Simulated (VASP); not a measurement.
# Ni (Pm-3m) in VASP: notebook

Runs on Ni. Level: revPBE. Tasks: single point.

Everything below comes from runs of VASP 6.6.1. Logs are shortened: lines on timing, memory, paths and dates and some standing lists are left out, and cuts for length are marked.

### 1 The cell of the first run

Symmetry: Pm-3m, No. 221, cubic system. The conventional cell has a = 2.406 Å, b = 2.406 Å, c = 2.406 Å, α = 90.00°, β = 90.00°, γ = 90.00°. Within 3.2 Å of Ni (site symmetry m-3m) lie 6 Ni at 2.41 Å.

This isn't the form of Ni at room conditions, which is fcc.

### 2 Single point, revPBE (13.92 Å³/atom)

File INCAR:

```
PREC = Accurate
ENCUT = 600
EDIFF = 1E-6
ISMEAR = -1
SIGMA = 0.1
LREAL = F
LASPH = T
NELM = 120
ALGO = Normal
ISIF = 2
LWAVE = F
LCHARG = F
GGA = RE
NBANDS = 11
GGA_COMPAT = F
```

File KPOINTS:

```
regular mesh
0
Gamma
  15 15 15
```

File POSCAR:

```
Ni
1.0
    2.4056276361      0.0000000000      0.0000000000
    0.0000000000      2.4056276361      0.0000000000
    0.0000000000      0.0000000000      2.4056276361
Ni
1
Direct
    0.0000000000      0.0000000000      0.0000000000
```

Potentials or basis: VASP PAW PBE potentials, release 64 (Ni).

The run is started by

```
> cat potpaw_PBE.64/Ni/POTCAR > POTCAR
> mpirun -np 1 vasp_std > vasp.out
```

OUTCAR:

```text
PREC = Accurate
   ENCUT = 600
   EDIFF = 1E-6
   ISMEAR = -1
   LREAL = F
   LASPH = T
   NELM = 120
   ISIF = 2
   GGA = RE

 ion  position               nearest neighbor table
   1  0.000  0.000  0.000-

  LATTYP: Found a simple cubic cell.
 ALAT       =     2.4056276361

  Lattice vectors:

 A1 = (   2.4056276361,   0.0000000000,   0.0000000000)
 A2 = (   0.0000000000,   2.4056276361,   0.0000000000)
 A3 = (   0.0000000000,   0.0000000000,   2.4056276361)

Analysis of symmetry for initial positions (statically):
=====================================================================
 Subroutine PRICEL returns:
 Original cell was already a primitive cell.

 Routine SETGRP: Setting up the symmetry group for a
 simple cubic supercell.

 Subroutine GETGRP returns: Found 48 space group operations
 (whereof 48 operations were pure point group operations)
 out of a pool of 48 trial point group operations.

The static configuration has the point symmetry O_h .

Analysis of symmetry for dynamics (positions and initial velocities):
=====================================================================
 Subroutine PRICEL returns:
 Original cell was already a primitive cell.

 Routine SETGRP: Setting up the symmetry group for a
 simple cubic supercell.

 Subroutine GETGRP returns: Found 48 space group operations
 (whereof 48 operations were pure point group operations)
 out of a pool of 48 trial point group operations.

The dynamic configuration has the point symmetry O_h .

 Subroutine INISYM returns: Found 48 space group operations
 (whereof 48 operations are pure point group operations),
 and found     1 'primitive' translations

----------------------------------------------------------------------------------------

                                     Primitive cell

  volume of cell :      13.9215

  direct lattice vectors                    reciprocal lattice vectors
     2.405627636  0.000000000  0.000000000     0.415691932  0.000000000  0.000000000
     0.000000000  2.405627636  0.000000000     0.000000000  0.415691932  0.000000000
     0.000000000  0.000000000  2.405627636     0.000000000  0.000000000  0.415691932

  length of vectors
     2.405627636  2.405627636  2.405627636     0.415691932  0.415691932  0.415691932

  position of ions in fractional coordinates (direct lattice)
     0.000000000  0.000000000  0.000000000

  ion indices of the primitive-cell ions
   primitive index   ion index
                 1           1

[... 80 lines left out ...]
   TEBEG  =    0.0;   TEEND  =   0.0 temperature during run
   PSTRESS=    0.0 pullay stress
   NELECT =      10.0000    total number of electrons
   NUPDOWN=      -1.0000    fix difference up-down
   EMIN   =  10.00;   EMAX   =-10.00  energy-range for DOS
   EFERMI =   0.00;   METHOD = LEGACY
   ISMEAR =    -1;   SIGMA  =   0.10  broadening in eV -4-tet -1-fermi 0-gaus
   EFERMI_NEDOS =   21; number of points for ismear=-14 and -15
   IALGO  =     38    algorithm
   IMIX   =      4    mixing-type and parameters
     AMIX     =   0.40;   BMIX     =  1.00
     AMIX_MAG =   1.60;   BMIX_MAG =  1.00
  volume/ion in A,a.u.               =      13.92        93.95
  Fermi-wavevector in a.u.,A,eV,Ry     =   1.466155  2.770630 29.247209  2.149609
  Thomas-Fermi vector in A             =   2.581926
   LORBIT       =      0    0 simple, 1 ext, 2 COOP (PROOUT), +10 PAW based schemes
   GGA     = RE    functional components
   LHFCALC =     F    Hartree Fock is set to
   AEXX    =    0.0000 exact exchange contribution
   IVDW    =     0    specifies the selected vdW correction
   LEPSILON=     F    determine dielectric tensor
   LRPA    =     F    only Hartree local field effects (RPA)
 non-spin polarized calculation
  energy-cutoff  :      600.00
  volume of cell :       13.92
 maximum number of plane-waves:       474
 NGX is ok and might be reduce to    20
   NGX =  9   NGY =  9   NGZ =  9

 number of electron      10.0000013 magnetization

 Free energy of the ion-electron system (eV)
  ---------------------------------------------------
  ext. energy  EPLUGINS =         0.00000000
  ---------------------------------------------------
  free energy    TOTEN  =        -4.37437907 eV

  energy without entropy =       -4.28908111  energy(sigma->0) =       -4.33173009

 E-fermi :   6.3186     XC(G=0): -11.6719

 val. band max:        6.3153115226   @ k =   0.1333   0.0667   0.0000
 cond. band min:       6.3248318858   @ k =   0.3333   0.0667   0.0667
 fundamental gap:      0.0095203632
 Fermi energy:         6.3186475971

 k-point     1 :       0.0000    0.0000    0.0000
  band No.  band energies     occupation
      1      -0.9578      2.00000
      2       3.4752      2.00000
      3       3.4752      2.00000
      4       6.3422      0.88266
      5       6.3422      0.88266
      6       6.3422      0.88266
      7      24.7076      0.00000
      8      24.7076      0.00000
      9      24.7076      0.00000
     10      28.2606      0.00000
     11      28.2606      0.00000
[... 309 lines left out ...]
 k-point    24 :       0.3333    0.2000    0.0000
  band No.  band energies     occupation
      1       2.5065      2.00000
      2       4.0041      2.00000
      3       4.6406      2.00000
      4       5.7095      1.99549
      5       5.8923      1.97224
      6       6.1076      1.78385
      7      13.8465      0.00000
      8      20.9124      0.00000
      9      28.9770      0.00000
     10      29.7619      0.00000
     11      30.9347      0.00000

 [... further k-points ...]

------------------------ aborting loop because EDIFF is reached ----------------------------------------

  FORCE on cell =-STRESS in cart. coord.  units (eV):
  Direction    XX          YY          ZZ          XY          YZ          ZX
  --------------------------------------------------------------------------------------
  -------------------------------------------------------------------------------------
  Total       -0.7371971     -0.7371971     -0.7371971      0.0000000      0.0000000      0.0000000
  in kB      -84.8416277    -84.8416277    -84.8416277      0.0000000      0.0000000      0.0000000
  external PRESSURE =     -84.8416277 kB  Pullay stress =       0.0000000 kB

 VOLUME and BASIS-vectors are now :
 -----------------------------------------------------------------------------
  energy-cutoff  :      600.00
  volume of cell :       13.92
      direct lattice vectors                 reciprocal lattice vectors
     2.405627636  0.000000000  0.000000000     0.415691932  0.000000000  0.000000000
     0.000000000  2.405627636  0.000000000     0.000000000  0.415691932  0.000000000
     0.000000000  0.000000000  2.405627636     0.000000000  0.000000000  0.415691932

 POSITION                                       TOTAL-FORCE (eV/Angst)
 -----------------------------------------------------------------------------------
      0.00000      0.00000      0.00000         0.000000      0.000000      0.000000
 -----------------------------------------------------------------------------------
    total drift:                                0.000000      0.000000      0.000000

  FREE ENERGIE OF THE ION-ELECTRON SYSTEM (eV)
  ---------------------------------------------------
  free  energy   TOTEN  =        -4.3743790716 eV

  energy  without entropy=       -4.2890811099  energy(sigma->0) =       -4.33173009
```

OSZICAR:

```text
N       E                     dE             d eps       ncg     rms          rms(c)
DAV:   1     0.343221317879E+02    0.34322E+02   -0.53962E+03  2664   0.131E+03
DAV:   2    -0.392546733231E+01   -0.38248E+02   -0.36509E+02  2727   0.178E+02
DAV:   3    -0.508276895332E+01   -0.11573E+01   -0.11355E+01  3028   0.358E+01
DAV:   4    -0.509428722248E+01   -0.11518E-01   -0.11515E-01  2976   0.327E+00
DAV:   5    -0.509457356646E+01   -0.28634E-03   -0.28634E-03  2978   0.498E-01    0.747E+00
DAV:   6    -0.484165516101E+01    0.25292E+00   -0.13440E+01  3027   0.496E+01    0.676E+00
DAV:   7    -0.438314008161E+01    0.45852E+00   -0.32971E+00  3024   0.227E+01    0.117E+00
DAV:   8    -0.437551458131E+01    0.76255E-02   -0.10249E-02  3510   0.876E-01    0.383E-01
DAV:   9    -0.437436719449E+01    0.11474E-02   -0.35632E-03  3167   0.500E-01    0.717E-02
DAV:  10    -0.437437973340E+01   -0.12539E-04   -0.73112E-05  2785   0.104E-01    0.153E-02
DAV:  11    -0.437437907161E+01    0.66179E-06   -0.15634E-06  2174   0.149E-02
   1 F= -.43743791E+01 E0= -.43317301E+01  d E =-.852980E-01
```

It took 9 s on 1 thread of Intel Xeon Platinum 8488C (Sapphire Rapids), shared host; peak memory 0.14 GiB.

What came out:

```yaml
Free_energy: -4.3744 eV
Pressure: -8.5 GPa
Band_gap_on_the_k_mesh: zero (bands 5 and 6 overlap by 1.00 eV)
```

Caveat: the cell stands under tension; the PAW data sets were made with another functional, which shifts forces and pressure a little; the run has no spin polarisation.

### 3 Single point, revPBE (14.44 Å³/atom)

This run uses another cell than the first one, of 14.44 Å³/atom.

File INCAR:

```
SYSTEM = Ni
PREC     = Accurate       ! precision mode
ENCUT    = 600            ! plane-wave cutoff, eV
EDIFF    = 1E-6           ! SCF threshold, eV
ISMEAR   = -1             ! smearing method
SIGMA    = 0.1            ! smearing width, eV
LREAL    = .FALSE.        ! projectors in reciprocal space
LASPH    = .TRUE.         ! aspherical terms in the spheres
NELM     = 120            ! most SCF steps
ALGO     = Normal         ! electronic algorithm
ISIF     = 2              ! what is computed and relaxed
LWAVE    = .FALSE.        ! write WAVECAR
LCHARG   = .FALSE.        ! write CHGCAR
GGA      = RE             ! functional
NBANDS   = 11             ! bands
GGA_COMPAT= .FALSE.
```

File KPOINTS:

```
Automatic mesh
0
G
  15 15 15
  0 0 0
```

File POSCAR:

```
Ni
1.0
    2.4349674501      0.0000000000      0.0000000000
    0.0000000000      2.4349674501      0.0000000000
    0.0000000000      0.0000000000      2.4349674501
Ni
1
Direct
    0.0000000000      0.0000000000      0.0000000000
```

Potentials or basis: VASP PAW PBE potentials, release 64 (Ni).

The run is started by

```
> cat potpaw_PBE.64/Ni/POTCAR > POTCAR
> mpirun -np 1 vasp_std > vasp.out
```

Wall time 9 s (1 thread of Intel Xeon Platinum 8488C (Sapphire Rapids), shared host); peak memory 0.14 GiB.

The run converged. Its results:

* Free energy: -4.3422 eV
* Pressure: -11.4 GPa
* Band gap on the k mesh: zero (bands 5 and 6 overlap by 0.95 eV)

Levels at points of the mesh, in eV from the Fermi level:
| k point | band 1 | band 2 | band 3 | band 4 | band 5 | band 6 | band 7 | band 8 | band 9 | band 10 |
| --- | --- | --- | --- | --- | --- | --- | --- | --- | --- | --- |
| (0.00, 0.00, 0.00) | -7.06 | -2.70 | -2.70 | 0.02 | 0.02 | 0.02 | 17.98 | 17.98 | 17.98 | 21.46 |

Caveat: the cell stands under tension; the PAW data sets were made with another functional, which shifts forces and pressure a little; the run has no spin polarisation. Spin polarisation is off, so any magnetic state and its effect on volume and gap are missing.
